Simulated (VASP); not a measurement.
# MoS (P6_3/mmc) in VASP: single point with PBE

Aim: the single point of MoS with PBE.

Everything below comes from runs of VASP 6.6.1. Logs are shortened: lines on timing, memory, paths and dates and some standing lists are left out, and cuts for length are marked.

## 1. The cell of the first run

It takes space group P6_3/mmc (No. 194, hexagonal). Conventional cell: a = 4.002 Å, b = 4.002 Å, c = 5.136 Å, α = 90.00°, β = 90.00°, γ = 120.00°. Mo (site symmetry -6m2) has 5 S at 2.31 to 2.57 Å within 3.1 Å. S (site symmetry -6m2) has 5 Mo at 2.31 to 2.57 Å within 3.1 Å.

## 2. Single point, PBE

The input, INCAR:

```
SYSTEM = MoS
ALGO = Normal
EDIFF = 1E-6
ENCUT = 500
GGA = PE
GGA_COMPAT = .FALSE.
ISIF = 2
ISMEAR = 0
LASPH = .TRUE.
LCHARG = .FALSE.
LREAL = .FALSE.
LWAVE = .FALSE.
NBANDS = 28
NELM = 120
PREC = Accurate
SIGMA = 0.1
```

The input, KPOINTS:

```
k-points
0
G
  6 6 2
  0 0 0
```

The input, POSCAR:

```
MoS
1.0
    4.0021335784      0.0000000000      0.0000000000
   -2.0010667892      3.4659493482      0.0000000000
    0.0000000000      0.0000000000      5.1359121543
Mo S
2 2
Direct
    0.3333333333      0.6666666667      0.2500000000
    0.6666666667      0.3333333333      0.7500000000
    0.3333333333      0.6666666667      0.7500000000
    0.6666666667      0.3333333333      0.2500000000
```

Potentials or basis: VASP PAW PBE potentials, release 64 (Mo_sv, S).

Run with:

```sh
$ cat potpaw_PBE.64/Mo_sv/POTCAR potpaw_PBE.64/S/POTCAR > POTCAR
$ mpirun -np 1 vasp_std > vasp.out
```

OUTCAR:

```text
SYSTEM = MoS
   EDIFF = 1E-6
   ENCUT = 500
   GGA = PE
   ISIF = 2
   ISMEAR = 0
   LASPH = .TRUE.
   LREAL = .FALSE.
   NELM = 120
   PREC = Accurate

 ion  position               nearest neighbor table
   1  0.333  0.667  0.250-   4 2.31   4 2.31   4 2.31   3 2.57   3 2.57   2 3.45   2 3.45   2 3.45
                             2 3.45   2 3.45   2 3.45
   2  0.667  0.333  0.750-   3 2.31   3 2.31   3 2.31   4 2.57   4 2.57   1 3.45   1 3.45   1 3.45
                             1 3.45   1 3.45   1 3.45
   3  0.333  0.667  0.750-   2 2.31   2 2.31   2 2.31   1 2.57   1 2.57
   4  0.667  0.333  0.250-   1 2.31   1 2.31   1 2.31   2 2.57   2 2.57

  LATTYP: Found a hexagonal cell.
 ALAT       =     4.0021335784
 C/A-ratio  =     1.2832935367

  Lattice vectors:

 A1 = (   4.0021335784,   0.0000000000,   0.0000000000)
 A2 = (  -2.0010667892,   3.4659493482,   0.0000000000)
 A3 = (   0.0000000000,   0.0000000000,   5.1359121543)

Analysis of symmetry for initial positions (statically):
=====================================================================
 Subroutine PRICEL returns:
 Original cell was already a primitive cell.

 Routine SETGRP: Setting up the symmetry group for a
 hexagonal supercell.

 Subroutine GETGRP returns: Found 24 space group operations
 (whereof 12 operations were pure point group operations)
 out of a pool of 24 trial point group operations.

The static configuration has the point symmetry D_3d.
 The point group associated with its full space group is D_6h.

Analysis of symmetry for dynamics (positions and initial velocities):
=====================================================================
 Subroutine PRICEL returns:
 Original cell was already a primitive cell.

 Routine SETGRP: Setting up the symmetry group for a
 hexagonal supercell.

 Subroutine GETGRP returns: Found 24 space group operations
 (whereof 12 operations were pure point group operations)
 out of a pool of 24 trial point group operations.

The dynamic configuration has the point symmetry D_3d.
 The point group associated with its full space group is D_6h.

 Subroutine INISYM returns: Found 24 space group operations
 (whereof 12 operations are pure point group operations),
 and found     1 'primitive' translations

----------------------------------------------------------------------------------------

                                     Primitive cell

  volume of cell :      71.2412

  direct lattice vectors                    reciprocal lattice vectors
     4.002133578  0.000000000  0.000000000     0.249866722  0.144260619  0.000000000
    -2.001066789  3.465949348  0.000000000     0.000000000  0.288521239  0.000000000
     0.000000000  0.000000000  5.135912154     0.000000000  0.000000000  0.194707380

  length of vectors
     4.002133578  4.002133578  5.135912154     0.288521239  0.288521239  0.194707380

  position of ions in fractional coordinates (direct lattice)
     0.333333333  0.666666667  0.250000000
     0.666666667  0.333333333  0.750000000
     0.333333333  0.666666667  0.750000000
     0.666666667  0.333333333  0.250000000

  ion indices of the primitive-cell ions
   primitive index   ion index
                 1           1
                 2           2
                 3           3
                 4           4

----------------------------------------------------------------------------------------

 KPOINTS: k-points

Automatic generation of k-mesh.
 Grid dimensions read from file:
 generate k-points for:    6    6    2

 Generating k-lattice:

  Cartesian coordinates                     Fractional coordinates (reciprocal lattice)
     0.041644454  0.024043437  0.000000000     0.166666667  0.000000000  0.000000000
     0.000000000  0.048086873  0.000000000     0.000000000  0.166666667  0.000000000
     0.000000000  0.000000000  0.097353690     0.000000000  0.000000000  0.500000000

  Length of vectors
     0.048086873  0.048086873  0.097353690

  Shift w.r.t. Gamma in fractional coordinates (k-lattice)
     0.000000000  0.000000000  0.000000000

 Subroutine IBZKPT returns following result:
 ===========================================

 Found     14 irreducible k-points:

 Following reciprocal coordinates:
            Coordinates               Weight
  0.000000  0.000000  0.000000      1.000000
  0.166667  0.000000  0.000000      6.000000
  0.333333 -0.000000  0.000000      6.000000
  0.500000 -0.000000  0.000000      3.000000
  0.166667  0.166667  0.000000      6.000000
  0.333333  0.166667  0.000000     12.000000
  0.333333  0.333333  0.000000      2.000000
  0.000000  0.000000  0.500000      1.000000
  0.166667  0.000000  0.500000      6.000000
  0.333333 -0.000000  0.500000      6.000000
  0.500000 -0.000000  0.500000      3.000000
  0.166667  0.166667  0.500000      6.000000
  0.333333  0.166667  0.500000     12.000000
  0.333333  0.333333  0.500000      2.000000
   k-points           NKPTS =     14   k-points in BZ     NKDIM =     14   number of bands    NBANDS=     28
   number of dos      NEDOS =    301   number of ions     NIONS =      4
   total plane-waves  NPLWV =  36000
   dimension x,y,z NGX =    30 NGY =   30 NGZ =   40
   dimension x,y,z NGXF=    60 NGYF=   60 NGZF=   80
   ions per type =               2   2
   NGX,Y,Z   is equivalent  to a cutoff of  12.46, 12.46, 12.95 a.u.
   NGXF,Y,Z  is equivalent  to a cutoff of  24.92, 24.92, 25.90 a.u.
 SYSTEM =  MoS
   PREC   = accura    normal or accurate (medium, high low for compatibility)
   ISTART =      0    job   : 0-new  1-cont  2-samecut
   ICHARG =      2    charge: 1-file 2-atom 10-const
   ISPIN  =      1    spin polarized calculation?
   LNONCOLLINEAR =      F non collinear calculations
   LSORBIT =      F    spin-orbit coupling
   LASPH  =      T    aspherical Exc in radial PAW
   ENCUT  =  500.0 eV  36.75 Ry    6.06 a.u.   7.30  7.30  9.36*2*pi/ulx,y,z
   NELM   =    120;   NELMIN=  2; NELMDL= -5     # of ELM steps
   EDIFF  = 0.1E-05   stopping-criterion for ELM
   LREAL  =      F    real-space projection
   EDIFFG = 0.1E-04   stopping-criterion for IOM
   NSW    =      0    number of steps for IOM
   IBRION =     -1    ionic relax: 0-MD 1-quasi-New 2-CG
   NFREE  =      0    steps in history (QN), initial steepest desc. (CG)
   ISIF   =      2    stress and relaxation
   ISYM   =      2    0-nonsym 1-usesym 2-fastsym
   POTIM  = 0.5000    time-step for ionic-motion
   TEBEG  =    0.0;   TEEND  =   0.0 temperature during run
   PSTRESS=    0.0 pullay stress
   NELECT =      40.0000    total number of electrons
   NUPDOWN=      -1.0000    fix difference up-down
   EMIN   =  10.00;   EMAX   =-10.00  energy-range for DOS
   EFERMI =   0.00;   METHOD = LEGACY
   ISMEAR =     0;   SIGMA  =   0.10  broadening in eV -4-tet -1-fermi 0-gaus
   EFERMI_NEDOS =   21; number of points for ismear=-14 and -15
   IALGO  =     38    algorithm
   IMIX   =      4    mixing-type and parameters
     AMIX     =   0.40;   BMIX     =  1.00
     AMIX_MAG =   1.60;   BMIX_MAG =  1.00
  volume/ion in A,a.u.               =      17.81       120.19
  Fermi-wavevector in a.u.,A,eV,Ry     =   1.350572  2.552211 24.817631  1.824044
  Thomas-Fermi vector in A             =   2.478065
   LORBIT       =      0    0 simple, 1 ext, 2 COOP (PROOUT), +10 PAW based schemes
   GGA     = PE    functional components
   LHFCALC =     F    Hartree Fock is set to
   AEXX    =    0.0000 exact exchange contribution
   IVDW    =     0    specifies the selected vdW correction
   LEPSILON=     F    determine dielectric tensor
   LRPA    =     F    only Hartree local field effects (RPA)
 non-spin polarized calculation
 Gauss-broadening in eV      SIGMA  =   0.10
  energy-cutoff  :      500.00
  volume of cell :       71.24
 maximum number of plane-waves:      1828
 NGX is ok and might be reduce to    30

 number of electron      39.9999998 magnetization

 Free energy of the ion-electron system (eV)
  ---------------------------------------------------
  ext. energy  EPLUGINS =         0.00000000
  ---------------------------------------------------
  free energy    TOTEN  =       -29.53870759 eV

  energy without entropy =      -29.52871138  energy(sigma->0) =      -29.53370948

 E-fermi :   9.1867     XC(G=0): -11.2274

 val. band max:        9.0383078425   @ k =   0.3333  -0.0000   0.0000
 cond. band min:       9.1999201266   @ k =   0.3333   0.1667   0.0000
 fundamental gap:      0.1616122842
 Fermi energy:         9.1867152410

 k-point     1 :       0.0000    0.0000    0.0000
  band No.  band energies     occupation
      1     -52.0861      2.00000
      2     -52.0660      2.00000
      3     -26.3255      2.00000
      4     -26.2809      2.00000
      5     -26.2809      2.00000
      6     -26.2259      2.00000
[... 20 lines left out ...]
     27      13.5320      0.00000
     28      13.5320      0.00000

 k-point     2 :       0.1667    0.0000    0.0000
  band No.  band energies     occupation
      1     -52.0844      2.00000
      2     -52.0666      2.00000
      3     -26.3143      2.00000
      4     -26.2921      2.00000
      5     -26.2863      2.00000
      6     -26.2414      2.00000
[... 20 lines left out ...]
     27      12.5673      0.00000
     28      13.6059      0.00000

 k-point     3 :       0.3333   -0.0000    0.0000
  band No.  band energies     occupation
      1     -52.0803      2.00000
      2     -52.0687      2.00000
      3     -26.3142      2.00000
      4     -26.2964      2.00000
      5     -26.2860      2.00000
      6     -26.2723      2.00000
[... 20 lines left out ...]
     27      13.7482      0.00000
     28      15.0670      0.00000

 k-point     4 :       0.5000   -0.0000    0.0000
  band No.  band energies     occupation
      1     -52.0774      2.00000
      2     -52.0707      2.00000
      3     -26.3251      2.00000
      4     -26.3012      2.00000
      5     -26.2878      2.00000
      6     -26.2638      2.00000
[... 268 lines left out ...]
     27      14.4324      0.00000
     28      14.4324      0.00000

 k-point    13 :       0.3333    0.1667    0.5000
  band No.  band energies     occupation
      1     -52.0740      2.00000
      2     -52.0740      2.00000
      3     -26.3491      2.00000
      4     -26.3491      2.00000
      5     -26.2711      2.00000
      6     -26.2711      2.00000
[... 20 lines left out ...]
     27      14.5032      0.00000
     28      14.5032      0.00000

 k-point    14 :       0.3333    0.3333    0.5000
  band No.  band energies     occupation
      1     -52.0738      2.00000
      2     -52.0738      2.00000
      3     -26.3527      2.00000
      4     -26.3527      2.00000
      5     -26.2792      2.00000
      6     -26.2792      2.00000
[... 20 lines left out ...]
     27      14.4785      0.00000
     28      14.4785      0.00000

------------------------ aborting loop because EDIFF is reached ----------------------------------------

  FORCE on cell =-STRESS in cart. coord.  units (eV):
  Direction    XX          YY          ZZ          XY          YZ          ZX
  --------------------------------------------------------------------------------------
  -------------------------------------------------------------------------------------
  Total       -0.0008917     -0.0008917      0.0620137     -0.0000000      0.0000000      0.0000000
  in kB       -0.0200545     -0.0200545      1.3946546     -0.0000000      0.0000000      0.0000000
  external PRESSURE =       0.4515152 kB  Pullay stress =       0.0000000 kB

 VOLUME and BASIS-vectors are now :
 -----------------------------------------------------------------------------
  energy-cutoff  :      500.00
  volume of cell :       71.24
      direct lattice vectors                 reciprocal lattice vectors
     4.002133578  0.000000000  0.000000000     0.249866722  0.144260619  0.000000000
    -2.001066789  3.465949348  0.000000000     0.000000000  0.288521239  0.000000000
     0.000000000  0.000000000  5.135912154     0.000000000  0.000000000  0.194707380

 POSITION                                       TOTAL-FORCE (eV/Angst)
 -----------------------------------------------------------------------------------
     -0.00000      2.31063      1.28398         0.000000      0.000000      0.000000
      2.00107      1.15532      3.85193        -0.000000     -0.000000      0.000000
     -0.00000      2.31063      3.85193        -0.000000      0.000000      0.000000
      2.00107      1.15532      1.28398         0.000000     -0.000000      0.000000
 -----------------------------------------------------------------------------------
    total drift:                               -0.000000      0.000000      0.000000

  FREE ENERGIE OF THE ION-ELECTRON SYSTEM (eV)
  ---------------------------------------------------
  free  energy   TOTEN  =       -29.5387075895 eV

  energy  without entropy=      -29.5287113798  energy(sigma->0) =      -29.53370948
```

It took 18 s on 1 thread of Intel Xeon (Emerald Rapids), shared host; peak memory 0.18 GiB.

What came out:

```
Free energy            : -29.5387 eV
Pressure               : 0.0 GPa
Band gap on the k mesh : zero (bands 20 and 21 overlap by 0.86 eV)
```

Caveat: the k points lie up to 0.61 Å⁻¹ apart, too coarse for converged energies and pressures of a metal.

The gap in the log of VASP goes by the Fermi energy; the results here count the filled bands.